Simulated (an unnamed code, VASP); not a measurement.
# Two plane-wave programs on PtSe2

POSCAR

```
PtSe2
1.0
    3.8138707794      0.0000000000      0.0000000000
   -1.9069353897      3.3029089817      0.0000000000
    0.0000000000      0.0000000000     30.0620632936
Pt Se
1 2
Direct
    0.0000000000      0.0000000000      0.2993806484
    0.3333333333      0.6666666667      0.3413080586
    0.6666666667      0.3333333333      0.2574532381
```

Contents of INCAR.step1:

```
SYSTEM = PtSe2
  PREC = Accurate
  ENCUT = 520
  ISMEAR = 0
  SIGMA = 0.01
  LREAL = .False.
  LASPH = .True.
  NELM = 60
  LDIPOL = .True.
  IDIPOL = 3
  DIPOL = 0.5 0.5 0.299
  NBANDS = 18
  GGA = PE
  ALGO = Normal
  EDIFF = 1E-4
  LWAVE = .True.
  LCHARG = .False.
```

File INCAR.step2:

```
SYSTEM = PtSe2
  PREC = Accurate
  ENCUT = 520
  EDIFF = 1E-6
  ISMEAR = 0
  SIGMA = 0.01
  LREAL = .False.
  LASPH = .True.
  NELM = 60
  ALGO = Normal
  ISIF = 2
  LWAVE = .False.
  LCHARG = .True.
  LDIPOL = .True.
  IDIPOL = 3
  DIPOL = 0.5 0.5 0.299
  METAGGA = R2SCAN
  LMIXTAU = .True.
  LELF = .True.
  LVHAR = .True.
  LVACPOTAV = .True.
  NBANDS = 18
  ISTART = 1
```

Contents of KPOINTS:

```
regular mesh
0
Gamma
  12 12 1
  0 0 0
```

Input for the unnamed code:

```yaml
crystal:
  lattice:
    - [3.8138707794, 0.0, 0.0]
    - [-1.9069353897, 3.3029089817, 0.0]
    - [0.0, 0.0, 30.0620632936]
  atoms:
    - { symbol: Pt, position: [0.0, 0.0, 0.2993806484] }
    - { symbol: Se, position: [0.3333333333, 0.6666666667, 0.3413080586] }
    - { symbol: Se, position: [0.6666666667, 0.3333333333, 0.2574532381] }
  periodic: [true, true, false]
kpoints:
  mp_grid: { grid: [12, 12, 1] }
  band_path:
    path:
      - [0.0, 0.0, 0.0]
      - [0.5, 0.0, 0.0]
      - [0.3333333333, 0.3333333333, 0.0]
      - [0.2, 0.0, 0.0]
      - [-0.140625, 0.28125, 0.0]
      - [0.0, 0.234375, 0.0]
    npoints: 1
hamiltonian:
  xc: r2scan
scf:
  occupations: { method: fixed }
  n_extra_bands: 4
output:
  forces: true
  stress: true
  eigenvalues: true
  write_density: true
  write_potential: true
  elf: true
  volumetric_format: npy
```

Change from the starting cell: hydrostatic strain +3.0%.

Alike in both runs: task single point; functional r2SCAN; k mesh 12 × 12 × 1; no spin polarisation.

|  | VASP | unnamed code |
| --- | --- | --- |
| version | VASP 6.6.1 | unnamed code |
| potentials or method | VASP PAW PBE potentials, release 64 (Pt, Se) | plane waves, PAW |
| plane-wave cutoff (eV) | 520 | 500 |
| occupations | gaussian, width 0.01 eV | fixed |
| valence electrons in the cell | 22 | 50 |

```tsv
	VASP	unnamed code	unnamed code less VASP
gap on the k mesh at the Fermi level (eV)	1.45	1.46	+0.012
```

VASP's potentials were made for PBE, not for r2SCAN. VASP's potentials hold 22 valence electrons a cell and the unnamed code's 50, so a difference there can come from the potentials and not from the codes. The unnamed code's warnings: xc potential rough in thin density.

Spin-orbit coupling is off throughout.

Time and hardware:

|  | unnamed code | VASP |
| --- | --- | --- |
| wall time | 15 s | not given |
| run on | 2 threads | 1 core |
| processor | AMD EPYC 7R13 (Zen 3) | Intel Xeon Platinum 8559C (Emerald Rapids) |
| launch command | `dft run input.yaml --threads 2 --pin off --max-ram 20275MiB --backend cpu --events-out ev --progress --plain --runs-dir out` | `mpirun -np 1 vasp_std > vasp.out` |

Each run was timed once on a shared host, so it is rough. A run may also have computed things that aren't shown. The unnamed code was a development build. These times show the scale of the cost.
